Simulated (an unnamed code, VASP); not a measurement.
## SiGe: VASP beside the unnamed code

INCAR

```
SYSTEM = SiGe
ALGO = Normal
EDIFF = 1E-6
ENCUT = 520
ISIF = 2
ISMEAR = 0
LASPH = .TRUE.
LCHARG = .FALSE.
LREAL = .FALSE.
LWAVE = .FALSE.
NBANDS = 26
NELM = 80
PREC = Accurate
SIGMA = 0.03
```

File KPOINTS:

```
k-points
0
G
  12 12 6
  0 0 0
```

File POSCAR:

```
SiGe
1.0
    3.8347660222      0.0000000000      0.0000000000
   -1.9173830111      3.3210047928      0.0000000000
    0.0000000000      0.0000000000      6.3373575767
Si Ge
2 2
Direct
    0.6666666667      0.3333333333      0.8745031008
    0.3333333333      0.6666666667      0.3745031008
    0.6666666667      0.3333333333      0.5161337307
    0.3333333333      0.6666666667      0.0161337307
```

Input for the unnamed code:

```yaml
crystal:
  lattice:
    - [3.8347660222, 0.0, 0.0]
    - [-1.9173830111, 3.3210047928, 0.0]
    - [0.0, 0.0, 6.3373575767]
  atoms:
    - { symbol: Si, position: [0.6666666667, 0.3333333333, 0.8745031008] }
    - { symbol: Si, position: [0.3333333333, 0.6666666667, 0.3745031008] }
    - { symbol: Ge, position: [0.6666666667, 0.3333333333, 0.5161337307] }
    - { symbol: Ge, position: [0.3333333333, 0.6666666667, 0.0161337307] }
basis:
  ecutwfc: 420
kpoints:
  mp_grid: { grid: [12, 12, 6] }
hamiltonian:
  xc: lda
  pseudopotentials: { kind: paw, paw: { folder: soft_1 } }
scf:
  occupations: { method: gaussian, width: 0.03 }
output:
  forces: true
  stress: true
  eigenvalues: true
```

Alike in both runs: task single point; functional LDA; k mesh 12 × 12 × 6; occupations gaussian, width 0.03 eV; no spin polarisation.

```csv
,VASP,unnamed code
version,VASP 6.6.1,unnamed code
potentials or method,"VASP PAW LDA potentials, release 64 (Si, Ge_d), cutoff 520 eV","scalar-relativistic, plane waves, PAW"
valence electrons in the cell,36,36
```

|  | VASP | unnamed code | unnamed code less VASP |
| --- | --- | --- | --- |
| gap on the k mesh at the Fermi level (eV) | none | none | - |
| pressure (GPa) | 2.8 | 2.7 | -0.09 |
| traceless stress, the component that is largest in VASP (GPa) | 5.17 | 5.15 | -0.020 |
| rms of the force components (eV/Å) | 0.854 | 0.853 | -0.0008 |

LDA's correlation is that of Perdew and Zunger in VASP and of Perdew and Wang (1992) in the unnamed code. Atom by atom the forces differ by 0.001 eV/Å (rms over components). A gap of «none» marks a metal or a gap that the smearing closes.

How long it took:

|  | VASP | unnamed code |
| --- | --- | --- |
| wall time | not given | 26 s |
| run on | 1 core | 1 thread |
| processor | AMD EPYC 7R43 (Zen 3) | Arm Neoverse N1 |
| launch command | `mpirun -np 1 vasp_std > vasp.out` | `dft run input.yaml --threads 1 --pin off --max-ram 2048MiB --backend cpu --events-out ev --progress --plain --runs-dir out` |

Each run was timed once on a shared host, so it is rough. A run may also have computed things that aren't shown. The unnamed code was a development build. These times show the scale of the cost.
